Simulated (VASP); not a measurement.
# RbCl (Fm-3m) in VASP: notebook

RbCl is run at these levels: LDA; tasks: single point.

All numbers are computed with VASP 6.6.1; they aren't measurements. Logs are shortened: lines on timing, memory, paths and dates and some standing lists are left out, and cuts for length are marked.

### Step 1. The cell of the first run

The structure is cubic, space group Fm-3m (No. 225). Conventional cell: a = 6.377 Å, b = 6.377 Å, c = 6.377 Å, α = 90.00°, β = 90.00°, γ = 90.00°. Rb (site symmetry m-3m) has 6 Cl at 3.19 Å within 4.2 Å. Cl (site symmetry m-3m) has 6 Rb at 3.19 Å within 4.2 Å.

### Step 2. Single point, LDA

The input, INCAR:

```
SYSTEM = RbCl
PREC = Accurate
ENCUT = 500
EDIFF = 1E-6
ISMEAR = 0
SIGMA = 0.02
LREAL = .FALSE.
LASPH = .TRUE.
NELM = 120
ALGO = Normal
ISIF = 2
LWAVE = .FALSE.
LCHARG = .FALSE.
NBANDS = 15
GGA_COMPAT = .FALSE.
```

The input, KPOINTS:

```
Automatic mesh
0
G
  6 6 6
  0 0 0
```

The input, POSCAR:

```
RbCl
1.0
    0.0000000000      3.1885412233      3.1885412233
    3.1885412233      0.0000000000      3.1885412233
    3.1885412233      3.1885412233      0.0000000000
Rb Cl
1 1
Direct
    0.0000000000      0.0000000000      0.0000000000
    0.5000000000      0.5000000000      0.5000000000
```

Potentials or basis: VASP PAW LDA potentials, release 64 (Rb_sv, Cl).

Started as:

```
$ cat potpaw_LDA.64/Rb_sv/POTCAR potpaw_LDA.64/Cl/POTCAR > POTCAR
$ mpirun -np 1 vasp_std > vasp.out
```

OUTCAR:

```text
SYSTEM = RbCl
   PREC = Accurate
   ENCUT = 500
   EDIFF = 1E-6
   ISMEAR = 0
   LREAL = .FALSE.
   LASPH = .TRUE.
   NELM = 120
   ISIF = 2

 ion  position               nearest neighbor table
   1  0.000  0.000  0.000-   2 3.19   2 3.19   2 3.19   2 3.19   2 3.19   2 3.19
   2  0.500  0.500  0.500-   1 3.19   1 3.19   1 3.19   1 3.19   1 3.19   1 3.19

  LATTYP: Found a face centered cubic cell.
 ALAT       =     6.3770824466

  Lattice vectors:

 A1 = (   0.0000000000,   3.1885412233,   3.1885412233)
 A2 = (   3.1885412233,   0.0000000000,   3.1885412233)
 A3 = (   3.1885412233,   3.1885412233,   0.0000000000)

Analysis of symmetry for initial positions (statically):
=====================================================================
 Subroutine PRICEL returns:
 Original cell was already a primitive cell.

 Routine SETGRP: Setting up the symmetry group for a
 face centered cubic supercell.

 Subroutine GETGRP returns: Found 48 space group operations
 (whereof 48 operations were pure point group operations)
 out of a pool of 48 trial point group operations.

The static configuration has the point symmetry O_h .

Analysis of symmetry for dynamics (positions and initial velocities):
=====================================================================
 Subroutine PRICEL returns:
 Original cell was already a primitive cell.

 Routine SETGRP: Setting up the symmetry group for a
 face centered cubic supercell.

 Subroutine GETGRP returns: Found 48 space group operations
 (whereof 48 operations were pure point group operations)
 out of a pool of 48 trial point group operations.

The dynamic configuration has the point symmetry O_h .

 Subroutine INISYM returns: Found 48 space group operations
 (whereof 48 operations are pure point group operations),
 and found     1 'primitive' translations

----------------------------------------------------------------------------------------

                                     Primitive cell

  volume of cell :      64.8345

  direct lattice vectors                    reciprocal lattice vectors
     0.000000000  3.188541223  3.188541223    -0.156811521  0.156811521  0.156811521
     3.188541223  0.000000000  3.188541223     0.156811521 -0.156811521  0.156811521
     3.188541223  3.188541223  0.000000000     0.156811521  0.156811521 -0.156811521

  length of vectors
     4.509278242  4.509278242  4.509278242     0.271605522  0.271605522  0.271605522

  position of ions in fractional coordinates (direct lattice)
     0.000000000  0.000000000  0.000000000
     0.500000000  0.500000000  0.500000000

  ion indices of the primitive-cell ions
   primitive index   ion index
                 1           1
                 2           2

----------------------------------------------------------------------------------------

 KPOINTS: Automatic mesh

Automatic generation of k-mesh.
 Grid dimensions read from file:
 generate k-points for:    6    6    6

 Generating k-lattice:

  Cartesian coordinates                     Fractional coordinates (reciprocal lattice)
    -0.026135254  0.026135254  0.026135254     0.166666667  0.000000000  0.000000000
     0.026135254 -0.026135254  0.026135254     0.000000000  0.166666667  0.000000000
     0.026135254  0.026135254 -0.026135254     0.000000000  0.000000000  0.166666667

  Length of vectors
     0.045267587  0.045267587  0.045267587

  Shift w.r.t. Gamma in fractional coordinates (k-lattice)
     0.000000000  0.000000000  0.000000000

 Subroutine IBZKPT returns following result:
 ===========================================

 Found     16 irreducible k-points:

 Following reciprocal coordinates:
            Coordinates               Weight
  0.000000  0.000000  0.000000      1.000000
  0.166667  0.000000  0.000000      8.000000
  0.333333  0.000000  0.000000      8.000000
  0.500000  0.000000  0.000000      4.000000
  0.166667  0.166667  0.000000      6.000000
  0.333333  0.166667  0.000000     24.000000
[... 8 lines left out ...]
 -0.333333  0.333333  0.166667     24.000000
 -0.333333  0.500000  0.166667     12.000000
   k-points           NKPTS =     16   k-points in BZ     NKDIM =     16   number of bands    NBANDS=     15
   number of dos      NEDOS =    301   number of ions     NIONS =      2
   total plane-waves  NPLWV =  46656
   dimension x,y,z NGX =    36 NGY =   36 NGZ =   36
   dimension x,y,z NGXF=    72 NGYF=   72 NGZF=   72
   ions per type =               1   1
   NGX,Y,Z   is equivalent  to a cutoff of  13.27, 13.27, 13.27 a.u.
   NGXF,Y,Z  is equivalent  to a cutoff of  26.54, 26.54, 26.54 a.u.
 SYSTEM =  RbCl
   PREC   = accura    normal or accurate (medium, high low for compatibility)
   ISTART =      0    job   : 0-new  1-cont  2-samecut
   ICHARG =      2    charge: 1-file 2-atom 10-const
   ISPIN  =      1    spin polarized calculation?
   LNONCOLLINEAR =      F non collinear calculations
   LSORBIT =      F    spin-orbit coupling
   LASPH  =      T    aspherical Exc in radial PAW
   ENCUT  =  500.0 eV  36.75 Ry    6.06 a.u.   8.22  8.22  8.22*2*pi/ulx,y,z
   NELM   =    120;   NELMIN=  2; NELMDL= -5     # of ELM steps
   EDIFF  = 0.1E-05   stopping-criterion for ELM
   LREAL  =      F    real-space projection
   EDIFFG = 0.1E-04   stopping-criterion for IOM
   NSW    =      0    number of steps for IOM
   IBRION =     -1    ionic relax: 0-MD 1-quasi-New 2-CG
   NFREE  =      0    steps in history (QN), initial steepest desc. (CG)
   ISIF   =      2    stress and relaxation
   ISYM   =      2    0-nonsym 1-usesym 2-fastsym
   POTIM  = 0.5000    time-step for ionic-motion
   TEBEG  =    0.0;   TEEND  =   0.0 temperature during run
   PSTRESS=    0.0 pullay stress
   NELECT =      16.0000    total number of electrons
   NUPDOWN=      -1.0000    fix difference up-down
   EMIN   =  10.00;   EMAX   =-10.00  energy-range for DOS
   EFERMI =   0.00;   METHOD = LEGACY
   ISMEAR =     0;   SIGMA  =   0.02  broadening in eV -4-tet -1-fermi 0-gaus
   EFERMI_NEDOS =   21; number of points for ismear=-14 and -15
   IALGO  =     38    algorithm
   IMIX   =      4    mixing-type and parameters
     AMIX     =   0.40;   BMIX     =  1.00
     AMIX_MAG =   1.60;   BMIX_MAG =  1.00
  volume/ion in A,a.u.               =      32.42       218.76
  Fermi-wavevector in a.u.,A,eV,Ry     =   1.026864  1.940491 14.346650  1.054449
  Thomas-Fermi vector in A             =   2.160779
   LORBIT       =      0    0 simple, 1 ext, 2 COOP (PROOUT), +10 PAW based schemes
   GGA     = CA    functional components
   LHFCALC =     F    Hartree Fock is set to
   AEXX    =    0.0000 exact exchange contribution
   IVDW    =     0    specifies the selected vdW correction
   LEPSILON=     F    determine dielectric tensor
   LRPA    =     F    only Hartree local field effects (RPA)
 non-spin polarized calculation
 Gauss-broadening in eV      SIGMA  =   0.02
  energy-cutoff  :      500.00
  volume of cell :       64.83
 maximum number of plane-waves:      1676
 NGX is ok and might be reduce to    36

 number of electron      15.9999998 magnetization

 Free energy of the ion-electron system (eV)
  ---------------------------------------------------
  ext. energy  EPLUGINS =         0.00000000
  ---------------------------------------------------
  free energy    TOTEN  =        -7.26741701 eV

  energy without entropy =       -7.26741701  energy(sigma->0) =       -7.26741701

 E-fermi :  -1.5926     XC(G=0):  -8.2921

 val. band max:       -1.7581467450   @ k =   0.0000   0.0000   0.0000
 cond. band min:       3.0977397113   @ k =   0.0000   0.0000   0.0000
 fundamental gap:      4.8558864563
 Fermi energy:        -1.5926001991

 k-point     1 :       0.0000    0.0000    0.0000
  band No.  band energies     occupation
      1     -25.3396      2.00000
      2     -13.7551      2.00000
      3      -9.4531      2.00000
      4      -9.4531      2.00000
      5      -9.4531      2.00000
      6      -1.7581      2.00000
      7      -1.7581      2.00000
      8      -1.7581      2.00000
      9       3.0977      0.00000
     10       5.9885      0.00000
     11       5.9885      0.00000
     12       5.9885      0.00000
     13       7.1046      0.00000
     14       7.1046      0.00000
     15      10.0905      0.00000

 k-point     2 :       0.1667    0.0000    0.0000
  band No.  band energies     occupation
      1     -25.3326      2.00000
      2     -13.7823      2.00000
      3      -9.4570      2.00000
      4      -9.4570      2.00000
      5      -9.4387      2.00000
      6      -2.0914      2.00000
      7      -1.8807      2.00000
      8      -1.8807      2.00000
      9       3.8040      0.00000
     10       5.7989      0.00000
     11       6.3734      0.00000
     12       6.3734      0.00000
     13       7.5868      0.00000
     14       7.5868      0.00000
     15      11.2919      0.00000

 k-point     3 :       0.3333    0.0000    0.0000
  band No.  band energies     occupation
      1     -25.3187      2.00000
      2     -13.8360      2.00000
      3      -9.4646      2.00000
      4      -9.4646      2.00000
      5      -9.4106      2.00000
      6      -2.6249      2.00000
      7      -2.1082      2.00000
      8      -2.1082      2.00000
      9       5.2212      0.00000
     10       5.8691      0.00000
     11       7.4456      0.00000
     12       7.4456      0.00000
     13       8.7863      0.00000
     14       8.7863      0.00000
     15      11.4746      0.00000

 k-point     4 :       0.5000    0.0000    0.0000
  band No.  band energies     occupation
      1     -25.3117      2.00000
      2     -13.8626      2.00000
      3      -9.4682      2.00000
      4      -9.4682      2.00000
      5      -9.3969      2.00000
      6      -2.8513      2.00000
      7      -2.2147      2.00000
      8      -2.2147      2.00000
      9       5.8944      0.00000
     10       6.2059      0.00000
     11       8.4889      0.00000
     12       8.4889      0.00000
     13       9.6533      0.00000
     14       9.6533      0.00000
     15      10.7649      0.00000
[... 163 lines left out ...]
 k-point    14 :       0.5000    0.3333    0.1667
  band No.  band energies     occupation
      1     -25.3102      2.00000
      2     -13.7847      2.00000
      3      -9.6249      2.00000
      4      -9.5830      2.00000
      5      -9.4539      2.00000
      6      -2.4654      2.00000
      7      -2.1225      2.00000
      8      -1.9269      2.00000
      9       5.0782      0.00000
     10       5.7914      0.00000
     11       7.9101      0.00000
     12       8.5354      0.00000
     13       8.9224      0.00000
     14       9.2509      0.00000
     15      10.3248      0.00000

 k-point    15 :      -0.3333    0.3333    0.1667
  band No.  band energies     occupation
      1     -25.3058      2.00000
      2     -13.7766      2.00000
      3      -9.6678      2.00000
      4      -9.6544      2.00000
      5      -9.4297      2.00000
      6      -2.4393      2.00000
      7      -2.0793      2.00000
      8      -2.0550      2.00000
      9       5.7451      0.00000
     10       5.8303      0.00000
     11       7.9507      0.00000
     12       8.0125      0.00000
     13       9.4462      0.00000
     14      10.2197      0.00000
     15      10.5296      0.00000

 k-point    16 :      -0.3333    0.5000    0.1667
  band No.  band energies     occupation
      1     -25.3039      2.00000
      2     -13.7339      2.00000
      3      -9.7906      2.00000
      4      -9.6693      2.00000
      5      -9.4725      2.00000
      6      -2.2147      2.00000
      7      -2.0474      2.00000
      8      -1.9403      2.00000
      9       4.7972      0.00000
     10       6.7038      0.00000
     11       7.1914      0.00000
     12       8.2668      0.00000
     13       9.2957      0.00000
     14      10.3121      0.00000
     15      10.8223      0.00000

------------------------ aborting loop because EDIFF is reached ----------------------------------------

  FORCE on cell =-STRESS in cart. coord.  units (eV):
  Direction    XX          YY          ZZ          XY          YZ          ZX
  --------------------------------------------------------------------------------------
  -------------------------------------------------------------------------------------
  Total        0.0176093      0.0176093      0.0176093      0.0000000     -0.0000000      0.0000000
  in kB        0.4351575      0.4351575      0.4351575      0.0000000     -0.0000000      0.0000000
  external PRESSURE =       0.4351575 kB  Pullay stress =       0.0000000 kB

 VOLUME and BASIS-vectors are now :
 -----------------------------------------------------------------------------
  energy-cutoff  :      500.00
  volume of cell :       64.83
      direct lattice vectors                 reciprocal lattice vectors
     0.000000000  3.188541223  3.188541223    -0.156811521  0.156811521  0.156811521
     3.188541223  0.000000000  3.188541223     0.156811521 -0.156811521  0.156811521
     3.188541223  3.188541223  0.000000000     0.156811521  0.156811521 -0.156811521

 POSITION                                       TOTAL-FORCE (eV/Angst)
 -----------------------------------------------------------------------------------
      0.00000      0.00000      0.00000         0.000000      0.000000      0.000000
      3.18854      3.18854      3.18854        -0.000000     -0.000000     -0.000000
 -----------------------------------------------------------------------------------
    total drift:                                0.000000      0.000000      0.000000

  FREE ENERGIE OF THE ION-ELECTRON SYSTEM (eV)
  ---------------------------------------------------
  free  energy   TOTEN  =        -7.2674170124 eV

  energy  without entropy=       -7.2674170124  energy(sigma->0) =       -7.26741701
```

Wall time 35 s (1 thread of Intel Xeon 8259CL, shared host); peak memory 0.14 GiB.

What came out:

```
Free energy            : -7.2674 eV
Pressure               : 0.0 GPa
Band gap on the k mesh : 4.86 eV
```

### Step 3. Single point, LDA

The input, INCAR:

```
PREC     = Accurate       # precision mode
ENCUT    = 500            # plane-wave cutoff, eV
EDIFF    = 1E-6           # SCF threshold, eV
ISMEAR   = 0              # smearing method
SIGMA    = 0.05           # smearing width, eV
LREAL    = False          # projectors in reciprocal space
LASPH    = True           # aspherical terms in the spheres
NELM     = 120            # most SCF steps
ALGO     = Normal         # electronic algorithm
ISIF     = 2              # what is computed and relaxed
LWAVE    = False          # write WAVECAR
LCHARG   = False          # write CHGCAR
NBANDS   = 15             # bands
GGA_COMPAT= False
```

The input, KPOINTS:

```
Automatic mesh
0
Gamma
  6 6 6
```

POSCAR is that of step 2.

Potentials or basis: VASP PAW LDA potentials, release 64 (Rb_sv, Cl).

Started as:

```
$ cat potpaw_LDA.64/Rb_sv/POTCAR potpaw_LDA.64/Cl/POTCAR > POTCAR
$ mpirun -np 1 vasp_std > vasp.out
```

OUTCAR:

```text
PREC = Accurate
   ENCUT = 500
   EDIFF = 1E-6
   ISMEAR = 0
   LREAL = False
   LASPH = True
   NELM = 120
   ISIF = 2

 ion  position               nearest neighbor table
   1  0.000  0.000  0.000-   2 3.19   2 3.19   2 3.19   2 3.19   2 3.19   2 3.19
   2  0.500  0.500  0.500-   1 3.19   1 3.19   1 3.19   1 3.19   1 3.19   1 3.19

  LATTYP: Found a face centered cubic cell.
 ALAT       =     6.3770824466

  Lattice vectors:

 A1 = (   0.0000000000,   3.1885412233,   3.1885412233)
[... 464 lines left out ...]
------------------------ aborting loop because EDIFF is reached ----------------------------------------

  FORCE on cell =-STRESS in cart. coord.  units (eV):
  Direction    XX          YY          ZZ          XY          YZ          ZX
  --------------------------------------------------------------------------------------
  -------------------------------------------------------------------------------------
  Total        0.0176093      0.0176093      0.0176093      0.0000000     -0.0000000      0.0000000
  in kB        0.4351576      0.4351576      0.4351576      0.0000000     -0.0000000      0.0000000
  external PRESSURE =       0.4351576 kB  Pullay stress =       0.0000000 kB

 VOLUME and BASIS-vectors are now :
 -----------------------------------------------------------------------------
  energy-cutoff  :      500.00
  volume of cell :       64.83
      direct lattice vectors                 reciprocal lattice vectors
     0.000000000  3.188541223  3.188541223    -0.156811521  0.156811521  0.156811521
     3.188541223  0.000000000  3.188541223     0.156811521 -0.156811521  0.156811521
     3.188541223  3.188541223  0.000000000     0.156811521  0.156811521 -0.156811521

 POSITION                                       TOTAL-FORCE (eV/Angst)
 -----------------------------------------------------------------------------------
      0.00000      0.00000      0.00000         0.000000     -0.000000     -0.000000
      3.18854      3.18854      3.18854        -0.000000      0.000000      0.000000
 -----------------------------------------------------------------------------------
    total drift:                                0.000000      0.000000      0.000000

  FREE ENERGIE OF THE ION-ELECTRON SYSTEM (eV)
  ---------------------------------------------------
  free  energy   TOTEN  =        -7.2674170124 eV

  energy  without entropy=       -7.2674170124  energy(sigma->0) =       -7.26741701
```

It took 37 s on 1 thread of Intel Xeon 8259CL, shared host; peak memory 0.14 GiB.

Results:

* Free energy: -7.2674 eV
* Pressure: 0.0 GPa
* Band gap on the k mesh: 4.86 eV
